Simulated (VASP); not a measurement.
# MnSi (F-43m) in VASP: a series of runs

MnSi is run at these levels: PBE, PBEsol-based screened hybrid with 25 % exact exchange; tasks: single point.

Everything below comes from runs of VASP 6.6.1. Logs are shortened: lines on timing, memory, paths and dates and some standing lists are left out, and cuts for length are marked.

**1. The cell of the first run**

Symmetry: F-43m, No. 216, cubic system. Conventional cell: a = 5.054 Å, b = 5.054 Å, c = 5.054 Å, α = 90.00°, β = 90.00°, γ = 90.00°. Within 2.9 Å of Mn (site symmetry -43m) lie 4 Si at 2.19 Å. Within 2.9 Å of Si (site symmetry -43m) lie 4 Mn at 2.19 Å.

**2. Single point, PBE, collinear spin, ferromagnetic start**

INCAR reads:

```
SYSTEM = MnSi
PREC = Accurate ; ENCUT = 500
EDIFF = 1E-6 ; ISMEAR = -1
SIGMA = 0.05 ; LREAL = .False.
LASPH = .True. ; NELM = 200
ALGO = Normal ; ISIF = 2
LWAVE = .False. ; LCHARG = .True.
ISPIN = 2 ; MAGMOM = 4 0
LORBIT = 11 ; LMAXMIX = 4
GGA = PE ; LELF = .True.
LVHAR = .True. ; NBANDS = 20
GGA_COMPAT = .False.
```

KPOINTS reads:

```
regular mesh
0
Gamma
  9 9 9
  0 0 0
```

POSCAR reads:

```
MnSi
1.0
    0.0000000000      2.5272246000      2.5272246000
    2.5272246000      0.0000000000      2.5272246000
    2.5272246000      2.5272246000      0.0000000000
Mn Si
1 1
Direct
    0.0000000000      0.0000000000      0.0000000000
    0.2500000000      0.2500000000      0.2500000000
```

Potentials or basis: VASP PAW PBE potentials, release 64 (Mn_pv, Si).

Run with:

```
$ cat potpaw_PBE.64/Mn_pv/POTCAR potpaw_PBE.64/Si/POTCAR > POTCAR
$ mpirun -np 1 vasp_std > vasp.out
```

OUTCAR:

```text
SYSTEM = MnSi
   PREC = Accurate
   ENCUT = 500
   EDIFF = 1E-6
   ISMEAR = -1
   LREAL = .False.
   LASPH = .True.
   NELM = 200
   ISIF = 2
   ISPIN = 2
   LORBIT = 11
   GGA = PE

 ion  position               nearest neighbor table
   1  0.000  0.000  0.000-   2 2.19   2 2.19   2 2.19   2 2.19
   2  0.250  0.250  0.250-   1 2.19   1 2.19   1 2.19   1 2.19

  LATTYP: Found a face centered cubic cell.
 ALAT       =     5.0544492000

  Lattice vectors:

 A1 = (   0.0000000000,   2.5272246000,   2.5272246000)
 A2 = (   2.5272246000,   0.0000000000,   2.5272246000)
 A3 = (   2.5272246000,   2.5272246000,   0.0000000000)

Analysis of symmetry for initial positions (statically):
=====================================================================
 Subroutine PRICEL returns:
 Original cell was already a primitive cell.

 Routine SETGRP: Setting up the symmetry group for a
 face centered cubic supercell.

 Subroutine GETGRP returns: Found 24 space group operations
 (whereof 24 operations were pure point group operations)
 out of a pool of 48 trial point group operations.

The static configuration has the point symmetry T_d .

Analysis of symmetry for dynamics (positions and initial velocities):
=====================================================================
 Subroutine PRICEL returns:
 Original cell was already a primitive cell.

 Routine SETGRP: Setting up the symmetry group for a
 face centered cubic supercell.

 Subroutine GETGRP returns: Found 24 space group operations
 (whereof 24 operations were pure point group operations)
 out of a pool of 48 trial point group operations.

The dynamic configuration has the point symmetry T_d .

Analysis of structural, dynamic, and magnetic symmetry:
=====================================================================
 Subroutine PRICEL returns:
 Original cell was already a primitive cell.

 Routine SETGRP: Setting up the symmetry group for a
 face centered cubic supercell.

 Subroutine GETGRP returns: Found 24 space group operations
 (whereof 24 operations were pure point group operations)
 out of a pool of 48 trial point group operations.

The overall configuration has the point symmetry T_d .

 Subroutine INISYM returns: Found 24 space group operations
 (whereof 24 operations are pure point group operations),
 and found     1 'primitive' translations

----------------------------------------------------------------------------------------

                                     Primitive cell

  volume of cell :      32.2821

  direct lattice vectors                    reciprocal lattice vectors
     0.000000000  2.527224600  2.527224600    -0.197845494  0.197845494  0.197845494
     2.527224600  0.000000000  2.527224600     0.197845494 -0.197845494  0.197845494
     2.527224600  2.527224600  0.000000000     0.197845494  0.197845494 -0.197845494

  length of vectors
     3.574035304  3.574035304  3.574035304     0.342678448  0.342678448  0.342678448

  position of ions in fractional coordinates (direct lattice)
     0.000000000  0.000000000  0.000000000
     0.250000000  0.250000000  0.250000000

  ion indices of the primitive-cell ions
   primitive index   ion index
                 1           1
                 2           2

----------------------------------------------------------------------------------------

 KPOINTS: regular mesh

Automatic generation of k-mesh.
 Grid dimensions read from file:
 generate k-points for:    9    9    9

 Generating k-lattice:

  Cartesian coordinates                     Fractional coordinates (reciprocal lattice)
    -0.021982833  0.021982833  0.021982833     0.111111111  0.000000000  0.000000000
     0.021982833 -0.021982833  0.021982833     0.000000000  0.111111111  0.000000000
     0.021982833  0.021982833 -0.021982833     0.000000000  0.000000000  0.111111111

  Length of vectors
     0.038075383  0.038075383  0.038075383

  Shift w.r.t. Gamma in fractional coordinates (k-lattice)
     0.000000000  0.000000000  0.000000000

 Subroutine IBZKPT returns following result:
 ===========================================

 Found     35 irreducible k-points:

 Following reciprocal coordinates:
            Coordinates               Weight
  0.000000  0.000000  0.000000      1.000000
  0.111111  0.000000  0.000000      8.000000
  0.222222  0.000000  0.000000      8.000000
  0.333333  0.000000  0.000000      8.000000
  0.444444  0.000000  0.000000      8.000000
  0.111111  0.111111  0.000000      6.000000
[... 16 lines left out ...]
 -0.333333  0.333333  0.000000     12.000000
  0.444444  0.444444  0.000000      6.000000
 [... further k-points ...]
   k-points           NKPTS =     35   k-points in BZ     NKDIM =     35   number of bands    NBANDS=     20
   number of dos      NEDOS =    301   number of ions     NIONS =      2
   total plane-waves  NPLWV =  21952
   dimension x,y,z NGX =    28 NGY =   28 NGZ =   28
   dimension x,y,z NGXF=    56 NGYF=   56 NGZF=   56
   ions per type =               1   1
   NGX,Y,Z   is equivalent  to a cutoff of  13.02, 13.02, 13.02 a.u.
   NGXF,Y,Z  is equivalent  to a cutoff of  26.05, 26.05, 26.05 a.u.
 SYSTEM =  MnSi
   PREC   = accura    normal or accurate (medium, high low for compatibility)
   ISTART =      0    job   : 0-new  1-cont  2-samecut
   ICHARG =      2    charge: 1-file 2-atom 10-const
   ISPIN  =      2    spin polarized calculation?
   LNONCOLLINEAR =      F non collinear calculations
   LSORBIT =      F    spin-orbit coupling
   LASPH  =      T    aspherical Exc in radial PAW
   ENCUT  =  500.0 eV  36.75 Ry    6.06 a.u.   6.52  6.52  6.52*2*pi/ulx,y,z
   NELM   =    200;   NELMIN=  2; NELMDL= -5     # of ELM steps
   EDIFF  = 0.1E-05   stopping-criterion for ELM
   LREAL  =      F    real-space projection
   EDIFFG = 0.1E-04   stopping-criterion for IOM
   NSW    =      0    number of steps for IOM
   IBRION =     -1    ionic relax: 0-MD 1-quasi-New 2-CG
   NFREE  =      0    steps in history (QN), initial steepest desc. (CG)
   ISIF   =      2    stress and relaxation
   ISYM   =      2    0-nonsym 1-usesym 2-fastsym
   POTIM  = 0.5000    time-step for ionic-motion
   TEBEG  =    0.0;   TEEND  =   0.0 temperature during run
   PSTRESS=    0.0 pullay stress
   NELECT =      17.0000    total number of electrons
   NUPDOWN=      -1.0000    fix difference up-down
   EMIN   =  10.00;   EMAX   =-10.00  energy-range for DOS
   EFERMI =   0.00;   METHOD = LEGACY
   ISMEAR =    -1;   SIGMA  =   0.05  broadening in eV -4-tet -1-fermi 0-gaus
   EFERMI_NEDOS =   21; number of points for ismear=-14 and -15
   IALGO  =     38    algorithm
   IMIX   =      4    mixing-type and parameters
     AMIX     =   0.40;   BMIX     =  1.00
     AMIX_MAG =   1.60;   BMIX_MAG =  1.00
  volume/ion in A,a.u.               =      16.14       108.93
  Fermi-wavevector in a.u.,A,eV,Ry     =   1.322018  2.498251 23.779324  1.747731
  Thomas-Fermi vector in A             =   2.451729
   LORBIT       =     11    0 simple, 1 ext, 2 COOP (PROOUT), +10 PAW based schemes
   GGA     = PE    functional components
   LHFCALC =     F    Hartree Fock is set to
   AEXX    =    0.0000 exact exchange contribution
   IVDW    =     0    specifies the selected vdW correction
   LEPSILON=     F    determine dielectric tensor
   LRPA    =     F    only Hartree local field effects (RPA)
 spin polarized calculation
  energy-cutoff  :      500.00
  volume of cell :       32.28
 maximum number of plane-waves:       869
 NGX is ok and might be reduce to    28

 number of electron      17.0000013 magnetization       2.0341780

 Free energy of the ion-electron system (eV)
  ---------------------------------------------------
  ext. energy  EPLUGINS =         0.00000000
  ---------------------------------------------------
  free energy    TOTEN  =       -12.61499655 eV

  energy without entropy =      -12.60501559  energy(sigma->0) =      -12.61000607

 E-fermi :   6.5737     XC(G=0): -10.8555

 val. band max:        6.5668392835   @ k =   0.4444   0.2222   0.0000
 cond. band min:       6.5916773739   @ k =   0.3333   0.2222   0.1111
 fundamental gap:      0.0248380904
 Fermi energy:         6.5736743773

 spin component 1

 k-point     1 :       0.0000    0.0000    0.0000
  band No.  band energies     occupation
      1     -42.1417      1.00000
      2     -42.1417      1.00000
      3     -42.1417      1.00000
      4      -3.4917      1.00000
      5       3.6924      1.00000
      6       3.6924      1.00000
[... 12 lines left out ...]
     19      21.4234      0.00000
     20      22.2029      0.00000

 k-point     2 :       0.1111    0.0000    0.0000
  band No.  band energies     occupation
      1     -42.1434      1.00000
      2     -42.1420      1.00000
      3     -42.1419      1.00000
      4      -3.2939      1.00000
      5       3.5886      1.00000
      6       3.7434      1.00000
[... 12 lines left out ...]
     19      21.1305      0.00000
     20      23.3662      0.00000

 k-point     3 :       0.2222    0.0000    0.0000
  band No.  band energies     occupation
      1     -42.1479      1.00000
      2     -42.1426      1.00000
      3     -42.1426      1.00000
      4      -2.7262      1.00000
      5       3.3039      1.00000
      6       3.8382      1.00000
[... 12 lines left out ...]
     19      21.3646      0.00000
     20      25.9423      0.00000

 k-point     4 :       0.3333    0.0000    0.0000
  band No.  band energies     occupation
      1     -42.1531      1.00000
      2     -42.1435      1.00000
      3     -42.1435      1.00000
      4      -1.8928      1.00000
      5       2.8737      1.00000
      6       3.8671      1.00000
[... 429 lines left out ...]
 k-point    23 :      -0.3333    0.3333    0.0000
  band No.  band energies     occupation
      1     -42.1530      1.00000
      2     -42.1512      1.00000
      3     -42.1456      1.00000
      4      -0.3030      1.00000
      5       2.8064      1.00000
      6       3.6123      1.00000
[... 12 lines left out ...]
     19      25.8968      0.00000
     20      27.3363      0.00000

 k-point    24 :       0.4444    0.4444    0.0000
  band No.  band energies     occupation
      1     -42.1561      1.00000
      2     -42.1473      1.00000
      3     -42.1473      1.00000
      4      -0.2236      1.00000
      5       2.0478      1.00000
      6       4.5415      1.00000
[... 12 lines left out ...]
     19      25.9789      0.00000
     20      25.9789      0.00000

 [... further k-points ...]

 spin component 2

 k-point     1 :       0.0000    0.0000    0.0000
  band No.  band energies     occupation
      1     -39.8873      1.00000
      2     -39.8873      1.00000
      3     -39.8872      1.00000
      4      -3.4779      1.00000
      5       4.7643      1.00000
      6       4.7643      1.00000
[... 12 lines left out ...]
     19      21.3599      0.00000
     20      22.3478      0.00000

 k-point     2 :       0.1111    0.0000    0.0000
  band No.  band energies     occupation
      1     -39.8893      1.00000
      2     -39.8875      1.00000
      3     -39.8875      1.00000
      4      -3.2813      1.00000
      5       4.5884      1.00000
      6       4.8233      1.00000
[... 12 lines left out ...]
     19      21.1791      0.00000
     20      23.5122      0.00000

 k-point     3 :       0.2222    0.0000    0.0000
  band No.  band energies     occupation
      1     -39.8946      1.00000
      2     -39.8883      1.00000
      3     -39.8883      1.00000
      4      -2.7162      1.00000
      5       4.0888      1.00000
      6       4.9565      1.00000
[... 12 lines left out ...]
     19      21.5560      0.00000
     20      26.0870      0.00000

 k-point     4 :       0.3333    0.0000    0.0000
  band No.  band energies     occupation
      1     -39.9008      1.00000
      2     -39.8893      1.00000
      3     -39.8893      1.00000
      4      -1.8811      1.00000
      5       3.3191      1.00000
      6       5.0631      1.00000
[... 429 lines left out ...]
 k-point    23 :      -0.3333    0.3333    0.0000
  band No.  band energies     occupation
      1     -39.9008      1.00000
      2     -39.8985      1.00000
      3     -39.8919      1.00000
      4      -0.2588      1.00000
      5       3.4685      1.00000
      6       3.9240      1.00000
[... 12 lines left out ...]
     19      25.9957      0.00000
     20      27.5725      0.00000

 k-point    24 :       0.4444    0.4444    0.0000
  band No.  band energies     occupation
      1     -39.9044      1.00000
      2     -39.8938      1.00000
      3     -39.8938      1.00000
      4      -0.1920      1.00000
      5       2.6352      1.00000
      6       5.5942      1.00000
[... 12 lines left out ...]
     19      26.0785      0.00000
     20      26.0785      0.00000

 [... further k-points ...]

------------------------ aborting loop because EDIFF is reached ----------------------------------------

  FORCE on cell =-STRESS in cart. coord.  units (eV):
  Direction    XX          YY          ZZ          XY          YZ          ZX
  --------------------------------------------------------------------------------------
  -------------------------------------------------------------------------------------
  Total        3.8147559      3.8147559      3.8147559      0.0000000     -0.0000000     -0.0000000
  in kB      189.3284260    189.3284260    189.3284260      0.0000000     -0.0000000     -0.0000000
  external PRESSURE =     189.3284260 kB  Pullay stress =       0.0000000 kB

 VOLUME and BASIS-vectors are now :
 -----------------------------------------------------------------------------
  energy-cutoff  :      500.00
  volume of cell :       32.28
      direct lattice vectors                 reciprocal lattice vectors
     0.000000000  2.527224600  2.527224600    -0.197845494  0.197845494  0.197845494
     2.527224600  0.000000000  2.527224600     0.197845494 -0.197845494  0.197845494
     2.527224600  2.527224600  0.000000000     0.197845494  0.197845494 -0.197845494

 POSITION                                       TOTAL-FORCE (eV/Angst)
 -----------------------------------------------------------------------------------
      0.00000      0.00000      0.00000         0.000000      0.000000      0.000000
      1.26361      1.26361      1.26361        -0.000000     -0.000000     -0.000000
 -----------------------------------------------------------------------------------
    total drift:                                0.000001      0.000001      0.000001

  FREE ENERGIE OF THE ION-ELECTRON SYSTEM (eV)
  ---------------------------------------------------
  free  energy   TOTEN  =       -12.6149965500 eV

  energy  without entropy=      -12.6050155915  energy(sigma->0) =      -12.61000607

 total charge

# of ion       s       p       d       tot
------------------------------------------
    1        0.407   6.281   5.312  12.000
    2        0.843   0.985   0.000   1.828
--------------------------------------------------
tot          1.250   7.267   5.312  13.828

 magnetization (x)

# of ion       s       p       d       tot
------------------------------------------
    1        0.044  -0.010   2.140   2.174
    2       -0.025  -0.123   0.000  -0.148
--------------------------------------------------
tot          0.019  -0.133   2.140   2.026
```

It took 49 s on 1 thread of Intel Xeon (Emerald Rapids), shared host; peak memory 0.19 GiB.

Results:

```
Free energy                                           : -12.6150 eV
Pressure                                              : 18.9 GPa
Net moment                                            : 2.03 μB per cell
Site moments                                          : Mn +2.17; Si -0.15 μB
Valence electrons inside the program's atomic spheres : Mn 12.00; Si 1.83
```

Levels at points of the mesh, in eV from the Fermi level:
Spin up:
```
           k point  band 6  band 7  band 8  band 9  band 10  band 11  band 12  band 13
(0.00, 0.00, 0.00)   -2.88   -2.88   -1.75   -1.75     6.98     6.98     6.98     7.93
```
Spin down:
```csv
k point,band 3,band 4,band 5,band 6,band 7,band 8,band 9,band 10,band 11,band 12
"(0.00, 0.00, 0.00)",-46.46,-10.05,-1.81,-1.81,-1.81,0.55,0.55,7.32,7.32,7.32
```

Caveat: the cell stands under pressure.

**3. Single point, PBEsol-based screened hybrid with 25 % exact exchange, collinear spin, ferromagnetic start**

This run uses another cell than the first one, of 22.21 Å³/atom.

POSCAR reads:

```
MnSi
1.0
    0.0000000000      2.8109433152      2.8109433152
    2.8109433152      0.0000000000      2.8109433152
    2.8109433152      2.8109433152      0.0000000000
Mn Si
1 1
Direct
    0.0000000000      0.0000000000      0.0000000000
    0.2500000000      0.2500000000      0.2500000000
```

INCAR.step1 reads:

```
SYSTEM = MnSi
ALGO     = Normal         ! electronic algorithm
EDIFF    = 1E-5           ! SCF threshold, eV
ENCUT    = 520            ! plane-wave cutoff, eV
GGA      = PE             ! functional
ISIF     = 2              ! what is computed and relaxed
ISMEAR   = -1             ! smearing method
ISPIN    = 2              ! spin polarisation
LASPH    = .TRUE.         ! aspherical terms in the spheres
LMAXMIX  = 4              ! l up to which the mixer works
LORBIT   = 11             ! projections on sites
LREAL    = .FALSE.        ! projectors in reciprocal space
LWAVE    = .TRUE.         ! write WAVECAR
MAGMOM   = 4 0            ! initial moments
NBANDS   = 20             ! bands
NELM     = 150            ! most SCF steps
PREC     = Accurate       ! precision mode
SIGMA    = 0.05           ! smearing width, eV
```

INCAR.step2 reads:

```
SYSTEM = MnSi
AEXX     = 0.25           ! exact-exchange fraction
ALGO     = Normal         ! electronic algorithm
EDIFF    = 1E-7           ! SCF threshold, eV
ENCUT    = 520            ! plane-wave cutoff, eV
GGA      = PS             ! functional
HFSCREEN = 0.207          ! screening, 1/A
ISIF     = 2              ! what is computed and relaxed
ISMEAR   = -1             ! smearing method
ISPIN    = 2              ! spin polarisation
ISTART   = 1            
LASPH    = .TRUE.         ! aspherical terms in the spheres
LCHARG   = .TRUE.         ! write CHGCAR
LELF     = .TRUE.         ! ELF
LHFCALC  = .TRUE.         ! exact exchange
LMAXMIX  = 4              ! l up to which the mixer works
LORBIT   = 11             ! projections on sites
LREAL    = .FALSE.        ! projectors in reciprocal space
LVHAR    = .TRUE.       
LWAVE    = .FALSE.        ! write WAVECAR
MAGMOM   = 4 0            ! initial moments
NBANDS   = 20             ! bands
NELM     = 150            ! most SCF steps
PREC     = Accurate       ! precision mode
PRECFOCK = Normal       
SIGMA    = 0.05           ! smearing width, eV
```

KPOINTS reads:

```
k-points
0
G
  5 5 5
  0 0 0
```

Potentials or basis: VASP PAW PBE potentials, release 64 (Mn_pv, Si).

Run with:

```
$ cat potpaw_PBE.64/Mn_pv/POTCAR potpaw_PBE.64/Si/POTCAR > POTCAR
$ cp INCAR.step1 INCAR
$ mpirun -np 1 vasp_std > vasp.out
$ cp INCAR.step2 INCAR
$ mpirun -np 1 vasp_std > vasp.out
```

It took 72 min on 1 thread of Oxide Virtual Turin-like, shared host; peak memory 0.28 GiB.

Results (log left out):

| Item | Value |
| --- | --- |
| Free energy | -18.1208 eV |
| Pressure | 0.1 GPa |
| Band gap on the k mesh | zero (filled and empty bands overlap) |
| Net moment | 3.00 μB per cell |
| Site moments | Mn +3.83; Si -0.46 μB |
| Valence electrons inside the program's atomic spheres | Mn 11.54; Si 1.73 |

Levels at points of the mesh, in eV from the Fermi level:
Spin up:
| k point | band 6 | band 7 | band 8 | band 9 | band 10 | band 11 | band 12 | band 13 | band 14 | band 15 |
| --- | --- | --- | --- | --- | --- | --- | --- | --- | --- | --- |
| (0.00, 0.00, 0.00) | -4.43 | -4.43 | -3.97 | -3.97 | 5.64 | 5.64 | 5.64 | 7.16 | 7.74 | 7.74 |
Spin down:
| k point | band 5 | band 6 | band 7 | band 8 | band 9 | band 10 |
| --- | --- | --- | --- | --- | --- | --- |
| (0.00, 0.00, 0.00) | -0.65 | -0.65 | -0.65 | 3.21 | 3.21 | 6.95 |

Caveat: the k points lie up to 0.39 Å⁻¹ apart, too coarse for converged energies and pressures of a metal; the PAW data sets were made with another functional, which shifts forces and pressure a little.

The gap in the log of VASP goes by the Fermi energy; the results here count the filled bands.